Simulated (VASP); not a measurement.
Set up this calculation in VASP 6.6.1, as the native input.

* Task: electric field gradients
* Functional: PBE
* Potentials or basis: VASP PAW PBE potentials, release 64 (Au)
* Cutoff: 400 eV
* k mesh: 14 × 14 × 14
* Occupations: fermi-dirac, width 0.03 eV
* Spin: no spin polarisation
* Dipole correction: no
* Further INCAR settings: ALGO = Normal; EDIFF = 1e-08; NBANDS = 12

The structure of Au lies in POSCAR:

```
Au
1.0
    0.0000000000      2.0364771541      2.0364771541
    2.0364771541      0.0000000000      2.0364771541
    2.0364771541      2.0364771541      0.0000000000
Au
1
Direct
    0.0000000000      0.0000000000      0.0000000000
```

These files were run (other wordings do the same):

INCAR

```
PREC = Accurate
ENCUT = 400
EDIFF = 1E-8
ISMEAR = -1
SIGMA = 0.03
LREAL = False
LASPH = True
NELM = 120
ALGO = Normal
ISIF = 2
LWAVE = False
LCHARG = False
GGA = PE
LEFG = True
NBANDS = 12
GGA_COMPAT = False
```

KPOINTS

```
regular mesh
0
Gamma
  14 14 14
```

Potentials or basis: VASP PAW PBE potentials, release 64 (Au).

Launch:

```sh
$ cat potpaw_PBE.64/Au/POTCAR > POTCAR
$ mpirun -np 1 vasp_std > vasp.out
```

It gave:

The pressure is 10.1 GPa. The band gap on the k mesh is zero (an odd number of electrons rules out a gap without spin polarisation) and the largest electric field gradient by atom is under 0.05 V/Å² on every atom.

Caveat: the cell stands under pressure; spin-orbit coupling is left out, which moves the levels of the heavy elements.

Wall time 8.2 s on 1 thread of Intel Xeon 8481C (shared host), peak memory 0.13 GiB.
